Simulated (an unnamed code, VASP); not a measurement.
One calculation of HfSiO4, two programs

```
Hf Si O
1.0
     5.83592    0.00000    0.00000
    -2.91796    5.05406    0.00000
     0.00000    0.00000    9.51182
Hf Si O
2 2 8
Cartesian
  0.0000 3.3694 4.1653
  2.9180 1.6847 8.9212
  0.0000 3.3694 0.5939
  2.9180 1.6847 5.3498
  0.0000 3.3694 2.2250
  2.9180 1.6847 6.9809
  0.0000 4.9071 0.0499
  1.5862 2.4536 4.8058
  -1.3317 2.6005 0.0499
  2.9180 0.1469 4.8058
  1.3317 2.6005 0.0499
  4.2497 2.4536 4.8058
```

Alike in both runs: task relaxation of cell and atoms; functional PBE; k mesh 6 × 6 × 4; occupations gaussian, width 0.02 eV; no spin polarisation.

```csv
,VASP,unnamed code
version,VASP 6.6.1,unnamed code
potentials or method,"VASP PAW PBE potentials, release 64 (Hf_pv, Si, O)","scalar-relativistic, plane waves, PAW"
plane-wave cutoff (eV),600,420
valence electrons in the cell,76,108
```

|  | VASP | unnamed code | unnamed code less VASP |
| --- | --- | --- | --- |
| gap on the k mesh at the Fermi level, each at its own relaxed structure (eV) | 4.79 | 4.77 | -0.021 |
| relaxed volume (Å³/atom) | 23.32 | 23.44 | +0.126 |
| relaxed length of the cell vector where the two differ most in proportion (Å) | 5.831 | 5.842 | +0.0110 |

VASP's potentials hold 76 valence electrons a cell and the unnamed code's 108, so a difference there can come from the potentials and not from the codes. The unnamed code's warnings: xc potential rough in thin density.

Spin-orbit coupling is off throughout.

Run times:

|  | VASP | unnamed code |
| --- | --- | --- |
| wall time | not given | 258 s |
| run on | 1 core | 1 thread |
| processor | virtual AMD Turin | Intel Xeon at 2.5 GHz (Skylake/Cascade Lake) |
| launch command | `mpirun -np 1 vasp_std > vasp.out` | `dft run input.yaml --threads 1 --pin off --max-ram 2560MiB --backend cpu --events-out ev --progress --plain --runs-dir out` |

Each run was timed once on a host shared with other jobs, which can slow it. The unnamed code's time covers its whole relaxation, of 4 steps. The unnamed code was a development build. These times show the scale of the cost.
